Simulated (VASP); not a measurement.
**Ho2O: single point with PBE**

Crystal: Ho2O.

```
Ho O
1.0
     4.22418    0.00000    0.00000
     0.00000    4.22418    0.00000
     0.00000    0.00000    3.00765
Ho O
2 1
Direct
  0.00000 0.50000 0.00000
  0.50000 0.00000 0.00000
  0.50000 0.50000 0.50000
```

The cell was generated, and may not be a known phase.

| Quantity | Value |
| --- | --- |
| Program | VASP 6.6.1 |
| Task | single point |
| Functional | PBE |
| Potentials or basis | VASP PAW PBE potentials, release 64 (Ho_3, O), 4f in core |
| Cutoff | 600 eV |
| k mesh | 4 × 4 × 6 |
| Occupations | gaussian, width 0.2 eV |
| Spin | no spin polarisation |
| Dipole correction | no |
| Further INCAR settings | ALGO = Normal; EDIFF = 1e-06; NBANDS = 19 |

The pressure is 1.0 GPa and the band gap on the k mesh is zero (bands 12 and 13 overlap by 2.18 eV).

Stress tensor (GPa, compression positive):
```
1.01 0.00 0.00
0.00 1.01 0.00
0.00 0.00 0.88
```

Levels at points of the mesh, in eV from the Fermi level:
| k point | band 8 | band 9 | band 10 | band 11 | band 12 | band 13 | band 14 | band 15 | band 16 | band 17 |
| --- | --- | --- | --- | --- | --- | --- | --- | --- | --- | --- |
| (0.00, 0.00, 0.00) | -4.98 | -4.98 | -4.50 | -4.17 | -1.60 | -1.55 | -0.36 | 0.44 | 3.69 | 3.69 |
| (0.50, 0.00, 0.00) | -6.55 | -5.14 | -4.54 | -1.89 | -1.35 | 0.19 | 1.19 | 2.10 | 2.62 | 2.91 |
| (0.50, 0.50, 0.00) | -6.76 | -6.76 | -4.92 | -0.49 | -0.49 | 0.28 | 0.28 | 0.36 | 3.11 | 5.04 |
| (0.00, 0.00, 0.50) | -7.65 | -6.47 | -6.47 | -1.87 | -0.49 | 0.97 | 0.97 | 1.86 | 3.86 | 5.36 |
| (0.50, 0.00, 0.50) | -6.55 | -6.25 | -5.24 | -0.65 | 0.17 | 0.70 | 1.59 | 2.59 | 2.67 | 3.24 |
| (0.50, 0.50, 0.50) | -5.61 | -4.93 | -4.93 | -3.21 | -0.35 | -0.35 | 0.78 | 3.57 | 3.84 | 3.84 |

It took 39 s on 1 thread of Intel Xeon 8259CL, with other jobs on the host, peak memory 0.2 GiB.

Caveat: the k points lie up to 0.37 Å⁻¹ apart, too coarse for converged energies and pressures of a metal; spin-orbit coupling is left out, which moves the levels of the heavy elements; the 4f electrons are frozen in the core, so they carry no moment and show no levels; the run has no spin polarisation. With open d or f shells a metallic result of PBE can be an artefact of self-interaction; +U or a hybrid may open a gap.
